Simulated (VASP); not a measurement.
# CdSe (F-43m) in VASP: a series of runs, part 2 of 2

VASP 6.6.1. The steps go on from the part before.

**3. Single point, LDA**

This run uses another cell than the first one, of 27.11 Å³/atom.

INCAR

```
SYSTEM = CdSe
  PREC = Accurate
  ENCUT = 500
  EDIFF = 1E-6
  ISMEAR = 0
  SIGMA = 0.02
  LREAL = .False.
  LASPH = .True.
  NELM = 120
  ALGO = Normal
  ISIF = 2
  LWAVE = .False.
  LCHARG = .False.
  NBANDS = 16
  GGA_COMPAT = .False.
```

KPOINTS

```
regular mesh
0
Gamma
  10 10 10
  0 0 0
```

POSCAR

```
CdSe
1.0
    0.0000000000      3.0040673418      3.0040673418
    3.0040673418      0.0000000000      3.0040673418
    3.0040673418      3.0040673418      0.0000000000
Cd Se
1 1
Direct
    0.0000000000      0.0000000000      0.0000000000
    0.2500000000      0.2500000000      0.2500000000
```

Potentials or basis: VASP PAW LDA potentials, release 64 (Cd, Se).

Launch:

```
$ cat potpaw_LDA.64/Cd/POTCAR potpaw_LDA.64/Se/POTCAR > POTCAR
$ mpirun -np 1 vasp_std > vasp.out
```

OUTCAR:

```text
SYSTEM = CdSe
   PREC = Accurate
   ENCUT = 500
   EDIFF = 1E-6
   ISMEAR = 0
   LREAL = .False.
   LASPH = .True.
   NELM = 120
   ISIF = 2

 ion  position               nearest neighbor table
   1  0.000  0.000  0.000-   2 2.60   2 2.60   2 2.60   2 2.60
   2  0.250  0.250  0.250-   1 2.60   1 2.60   1 2.60   1 2.60

  LATTYP: Found a face centered cubic cell.
 ALAT       =     6.0081346836

  Lattice vectors:

 A1 = (   0.0000000000,   3.0040673418,   3.0040673418)
 A2 = (   3.0040673418,   0.0000000000,   3.0040673418)
 A3 = (   3.0040673418,   3.0040673418,   0.0000000000)

Analysis of symmetry for initial positions (statically):
=====================================================================
 Subroutine PRICEL returns:
 Original cell was already a primitive cell.

 Routine SETGRP: Setting up the symmetry group for a
 face centered cubic supercell.

 Subroutine GETGRP returns: Found 24 space group operations
 (whereof 24 operations were pure point group operations)
 out of a pool of 48 trial point group operations.

The static configuration has the point symmetry T_d .

Analysis of symmetry for dynamics (positions and initial velocities):
=====================================================================
 Subroutine PRICEL returns:
 Original cell was already a primitive cell.

 Routine SETGRP: Setting up the symmetry group for a
 face centered cubic supercell.

 Subroutine GETGRP returns: Found 24 space group operations
 (whereof 24 operations were pure point group operations)
 out of a pool of 48 trial point group operations.

The dynamic configuration has the point symmetry T_d .

 Subroutine INISYM returns: Found 24 space group operations
 (whereof 24 operations are pure point group operations),
 and found     1 'primitive' translations

----------------------------------------------------------------------------------------

                                     Primitive cell

  volume of cell :      54.2199

  direct lattice vectors                    reciprocal lattice vectors
     0.000000000  3.004067342  3.004067342    -0.166441009  0.166441009  0.166441009
     3.004067342  0.000000000  3.004067342     0.166441009 -0.166441009  0.166441009
     3.004067342  3.004067342  0.000000000     0.166441009  0.166441009 -0.166441009

  length of vectors
     4.248392777  4.248392777  4.248392777     0.288284284  0.288284284  0.288284284

  position of ions in fractional coordinates (direct lattice)
     0.000000000  0.000000000  0.000000000
     0.250000000  0.250000000  0.250000000

  ion indices of the primitive-cell ions
   primitive index   ion index
                 1           1
                 2           2

----------------------------------------------------------------------------------------

 KPOINTS: regular mesh

Automatic generation of k-mesh.
 Grid dimensions read from file:
 generate k-points for:   10   10   10

 Generating k-lattice:

  Cartesian coordinates                     Fractional coordinates (reciprocal lattice)
    -0.016644101  0.016644101  0.016644101     0.100000000  0.000000000  0.000000000
     0.016644101 -0.016644101  0.016644101     0.000000000  0.100000000  0.000000000
     0.016644101  0.016644101 -0.016644101     0.000000000  0.000000000  0.100000000

  Length of vectors
     0.028828428  0.028828428  0.028828428

  Shift w.r.t. Gamma in fractional coordinates (k-lattice)
     0.000000000  0.000000000  0.000000000

 Subroutine IBZKPT returns following result:
 ===========================================

 Found     47 irreducible k-points:

 Following reciprocal coordinates:
            Coordinates               Weight
  0.000000  0.000000  0.000000      1.000000
  0.100000  0.000000  0.000000      8.000000
  0.200000  0.000000  0.000000      8.000000
  0.300000  0.000000  0.000000      8.000000
  0.400000  0.000000  0.000000      8.000000
  0.500000  0.000000  0.000000      4.000000
[... 16 lines left out ...]
  0.300000  0.300000  0.000000      6.000000
  0.400000  0.300000  0.000000     24.000000
 [... further k-points ...]
   k-points           NKPTS =     47   k-points in BZ     NKDIM =     47   number of bands    NBANDS=     16
   number of dos      NEDOS =    301   number of ions     NIONS =      2
   total plane-waves  NPLWV =  32768
   dimension x,y,z NGX =    32 NGY =   32 NGZ =   32
   dimension x,y,z NGXF=    64 NGYF=   64 NGZF=   64
   ions per type =               1   1
   NGX,Y,Z   is equivalent  to a cutoff of  12.52, 12.52, 12.52 a.u.
   NGXF,Y,Z  is equivalent  to a cutoff of  25.04, 25.04, 25.04 a.u.
 SYSTEM =  CdSe
   PREC   = accura    normal or accurate (medium, high low for compatibility)
   ISTART =      0    job   : 0-new  1-cont  2-samecut
   ICHARG =      2    charge: 1-file 2-atom 10-const
   ISPIN  =      1    spin polarized calculation?
   LNONCOLLINEAR =      F non collinear calculations
   LSORBIT =      F    spin-orbit coupling
   LASPH  =      T    aspherical Exc in radial PAW
   ENCUT  =  500.0 eV  36.75 Ry    6.06 a.u.   7.75  7.75  7.75*2*pi/ulx,y,z
   NELM   =    120;   NELMIN=  2; NELMDL= -5     # of ELM steps
   EDIFF  = 0.1E-05   stopping-criterion for ELM
   LREAL  =      F    real-space projection
   EDIFFG = 0.1E-04   stopping-criterion for IOM
   NSW    =      0    number of steps for IOM
   IBRION =     -1    ionic relax: 0-MD 1-quasi-New 2-CG
   NFREE  =      0    steps in history (QN), initial steepest desc. (CG)
   ISIF   =      2    stress and relaxation
   ISYM   =      2    0-nonsym 1-usesym 2-fastsym
   POTIM  = 0.5000    time-step for ionic-motion
   TEBEG  =    0.0;   TEEND  =   0.0 temperature during run
   PSTRESS=    0.0 pullay stress
   NELECT =      18.0000    total number of electrons
   NUPDOWN=      -1.0000    fix difference up-down
   EMIN   =  10.00;   EMAX   =-10.00  energy-range for DOS
   EFERMI =   0.00;   METHOD = LEGACY
   ISMEAR =     0;   SIGMA  =   0.02  broadening in eV -4-tet -1-fermi 0-gaus
   EFERMI_NEDOS =   21; number of points for ismear=-14 and -15
   IALGO  =     38    algorithm
   IMIX   =      4    mixing-type and parameters
     AMIX     =   0.40;   BMIX     =  1.00
     AMIX_MAG =   1.60;   BMIX_MAG =  1.00
  volume/ion in A,a.u.               =      27.11       182.95
  Fermi-wavevector in a.u.,A,eV,Ry     =   1.133564  2.142125 17.483039  1.284967
  Thomas-Fermi vector in A             =   2.270267
   LORBIT       =      0    0 simple, 1 ext, 2 COOP (PROOUT), +10 PAW based schemes
   GGA     = CA    functional components
   LHFCALC =     F    Hartree Fock is set to
   AEXX    =    0.0000 exact exchange contribution
   IVDW    =     0    specifies the selected vdW correction
   LEPSILON=     F    determine dielectric tensor
   LRPA    =     F    only Hartree local field effects (RPA)
 non-spin polarized calculation
 Gauss-broadening in eV      SIGMA  =   0.02
  energy-cutoff  :      500.00
  volume of cell :       54.22
 maximum number of plane-waves:      1392
   NGX = 15   NGY = 15   NGZ = 15

 number of electron      17.9999994 magnetization

 Free energy of the ion-electron system (eV)
  ---------------------------------------------------
  ext. energy  EPLUGINS =         0.00000000
  ---------------------------------------------------
  free energy    TOTEN  =        -6.76230079 eV

  energy without entropy =       -6.76230079  energy(sigma->0) =       -6.76230079

 E-fermi :   1.2693     XC(G=0):  -9.4542

 val. band max:        1.1200956883   @ k =   0.0000   0.0000   0.0000
 cond. band min:       1.5585098083   @ k =   0.0000   0.0000   0.0000
 fundamental gap:      0.4384141200
 Fermi energy:         1.2693416833

 k-point     1 :       0.0000    0.0000    0.0000
  band No.  band energies     occupation
      1     -11.7418      2.00000
      2      -6.9674      2.00000
      3      -6.9674      2.00000
      4      -6.9674      2.00000
      5      -6.5465      2.00000
      6      -6.5465      2.00000
[... 8 lines left out ...]
     15      12.2976      0.00000
     16      12.2976      0.00000
[... 419 lines left out ...]
 k-point    24 :       0.4000    0.3000    0.0000
  band No.  band energies     occupation
      1     -11.3040      2.00000
      2      -6.7863      2.00000
      3      -6.7489      2.00000
      4      -6.7055      2.00000
      5      -6.4963      2.00000
      6      -6.3798      2.00000
[... 8 lines left out ...]
     15      13.4145      0.00000
     16      14.8813      0.00000

 [... further k-points ...]

------------------------ aborting loop because EDIFF is reached ----------------------------------------

  FORCE on cell =-STRESS in cart. coord.  units (eV):
  Direction    XX          YY          ZZ          XY          YZ          ZX
  --------------------------------------------------------------------------------------
  -------------------------------------------------------------------------------------
  Total        0.1597473      0.1597473      0.1597473     -0.0000000      0.0000000      0.0000000
  in kB        4.7204690      4.7204690      4.7204690     -0.0000000      0.0000000      0.0000000
  external PRESSURE =       4.7204690 kB  Pullay stress =       0.0000000 kB

 VOLUME and BASIS-vectors are now :
 -----------------------------------------------------------------------------
  energy-cutoff  :      500.00
  volume of cell :       54.22
      direct lattice vectors                 reciprocal lattice vectors
     0.000000000  3.004067342  3.004067342    -0.166441009  0.166441009  0.166441009
     3.004067342  0.000000000  3.004067342     0.166441009 -0.166441009  0.166441009
     3.004067342  3.004067342  0.000000000     0.166441009  0.166441009 -0.166441009

 POSITION                                       TOTAL-FORCE (eV/Angst)
 -----------------------------------------------------------------------------------
      0.00000      0.00000      0.00000         0.000000      0.000000      0.000000
      1.50203      1.50203      1.50203        -0.000000     -0.000000     -0.000000
 -----------------------------------------------------------------------------------
    total drift:                                0.000000      0.000000     -0.000000

  FREE ENERGIE OF THE ION-ELECTRON SYSTEM (eV)
  ---------------------------------------------------
  free  energy   TOTEN  =        -6.7623007895 eV

  energy  without entropy=       -6.7623007895  energy(sigma->0) =       -6.76230079
```

Run time: 23 s. Hardware: 1 thread of Intel Xeon 8481C, shared host; peak memory 0.17 GiB.

Results:

| Quantity | Value |
| --- | --- |
| Free energy | -6.7623 eV |
| Pressure | 0.5 GPa |
| Band gap on the k mesh | 0.44 eV |

Caveat: semilocal functionals underestimate gaps, and a narrow one can read as zero.
